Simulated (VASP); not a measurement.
Crystal: SrB.

```
CELL_PARAMETERS angstrom
4.47049 0.00000 0.00000
2.23524 -5.24334 0.00000
0.00000 0.00000 -3.73929
ATOMIC_POSITIONS crystal
Sr 0.36000 0.28000 0.75000
Sr 0.64000 0.72000 0.25000
B 0.06600 0.86800 0.75000
B 0.93400 0.13200 0.25000
```

- Program: VASP 6.6.1
- Task: relaxation of the atoms
- Functional: PBE
- Potentials or basis: VASP PAW PBE potentials, release 64 (Sr_sv, B)
- Cutoff: 520 eV
- k mesh: 6 × 6 × 6
- Occupations: methfessel-paxton, width 0.0103 eV
- Spin: no spin polarisation

At the start: pressure -2.5 GPa; volume 21.91 Å³/atom.

How do energy, volume and symmetry change on relaxing?

Over 11 steps the energy falls by 285.0 meV/atom at a fixed cell; space group Cmcm (No. 63, to 0.1 Å) before and after.

Step by step:
| step | energy change (eV) | largest force (eV/Å) | pressure (GPa) |
| --- | --- | --- | --- |
| 1 | 0.0000 | 2.1030 | -2.47 |
| 2 | -0.4535 | 2.1995 | -2.91 |
| 3 | -1.0111 | 0.9533 | -3.68 |
| 4 | -0.9060 | 1.0759 | -2.53 |
| 5 | -1.1344 | 0.1390 | -3.62 |
| 6 | -1.1377 | 0.1341 | -3.70 |
| 7 | -1.1376 | 0.1290 | -3.72 |
| 8 | -1.1394 | 0.0492 | -3.82 |
| 9 | -1.1397 | 0.0392 | -3.90 |
| 10 | -1.1399 | 0.0190 | -3.90 |
| 11 | -1.1400 | 0.0039 | -3.90 |

Final structure:
```yaml
crystal:
  lattice:
    - [4.47049, 0.00000, 0.00000]
    - [2.23524, -5.24334, 0.00000]
    - [0.00000, 0.00000, -3.73929]
  atoms:
    - { symbol: Sr, position: [0.35794, 0.28412, 0.75000] }
    - { symbol: Sr, position: [0.64206, 0.71588, 0.25000] }
    - { symbol: B, position: [0.02605, 0.94789, 0.75000] }
    - { symbol: B, position: [0.97395, 0.05211, 0.25000] }
```

The PBE relaxation behind this (4 atoms in its input) took 7.9 min of wall time on one MPI rank of Intel Xeon 8481C. Command: `mpirun -np 1 vasp_std > vasp.out`. The host was shared with other jobs.
